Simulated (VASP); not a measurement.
Ni:

```
Ni
1.0
     0.00000    1.73306    1.73306
     1.73306    0.00000    1.73306
     1.73306    1.73306    0.00000
Ni
1
Direct
  0.00000 0.00000 0.00000
```

Base run:

```yaml
Program: VASP 6.6.1
Functional: r2SCAN
Potentials_or_basis: VASP PAW PBE potentials, release 64 (Ni)
Cutoff: 520 eV
k_mesh: 9 × 9 × 9
Occupations: fermi-dirac, width 0.1 eV
Spin: no spin polarisation
```

Its results: band gap on the k mesh zero (band 5 reaches 9.74 eV, above the bottom of band 6 at 8.67 eV); pressure 0.3 GPa.

After a change of settings the same cell gave: band gap on the k mesh zero (band 5 reaches 9.81 eV, above the bottom of band 6 at 8.68 eV); pressure 0.7 GPa. Which change was it?
A. k mesh from 9 × 9 × 9 to 2 × 2 × 2; further incar settings from ALGO = Normal; EDIFF = 1e-07; NBANDS = 11 to ALGO = Normal; EDIFF = 1e-06; NBANDS = 11
B. k mesh from 9 × 9 × 9 to 4 × 4 × 4; further incar settings from ALGO = Normal; EDIFF = 1e-07; NBANDS = 11 to ALGO = Normal; EDIFF = 1e-06; NBANDS = 11
C. k mesh from 9 × 9 × 9 to 22 × 22 × 22
D. k mesh from 9 × 9 × 9 to 15 × 15 × 15; occupations from fermi-dirac, width 0.1 eV to fermi-dirac, width 0.6 eV

C.

Caveats: the PAW data sets were made with another functional, which shifts forces and pressure a little; the run has no spin polarisation.

Time and hardware: 11 timed runs behind this (r2SCAN single point) took 5.4 s to 2 min of wall time each (median 25 s), on one MPI rank of AMD EPYC 9R45 (Zen 5) or Intel Xeon 6975P-C (Granite Rapids). Launch command: `mpirun -np 1 vasp_std > vasp.out`. The hosts were shared with other jobs.
